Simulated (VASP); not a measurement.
Write the native input for VASP 6.6.1 that does the following.

```yaml
Task: single point
Functional: LDA
Potentials_or_basis: VASP PAW LDA potentials, release 64 (Al)
Cutoff: 500 eV
k_mesh: 7 × 7 × 4
Occupations: fermi-dirac, width 0.1 eV
Spin: no spin polarisation
Dipole_correction: no
Further_INCAR_settings: ALGO = Normal; EDIFF = 1e-06; NBANDS = 10
```

The structure of Al lies in POSCAR:

```
Al
1.0
    2.8124550000      0.0000000000      0.0000000000
   -1.4062280000      2.4356580000      0.0000000000
    0.0000000000      0.0000000000      4.8668500000
Al
2
Direct
    0.6486657863      0.3230527453      0.7497465248
    0.3150599412      0.6563554753      0.2495352544
```

This isn't the form of Al at room conditions, which is fcc.

The input as run:

INCAR

```
PREC = Accurate
ENCUT = 500
EDIFF = 1E-6
ISMEAR = -1
SIGMA = 0.1
LREAL = F
LASPH = T
NELM = 120
ALGO = Normal
ISIF = 2
LWAVE = F
LCHARG = F
NBANDS = 10
GGA_COMPAT = F
```

KPOINTS

```
regular mesh
0
Gamma
  7 7 4
```

Potentials or basis: VASP PAW LDA potentials, release 64 (Al).

The run is started by

```console
$ cat potpaw_LDA.64/Al/POTCAR > POTCAR
$ mpirun -np 1 vasp_std > vasp.out
```

Results of the run:

```json
{
 "Pressure": "-2.9 GPa",
 "Band gap on the k mesh": "zero (bands 3 and 4 overlap by 6.27 eV)"
}
```

Caveat: the k points lie up to 0.37 Å⁻¹ apart, too coarse for converged energies and pressures of a metal.

Run time: 14 s on 1 thread of Intel(R) Xeon(R) Processor (Emerald Rapids), with other jobs on the host, peak memory 0.14 GiB.
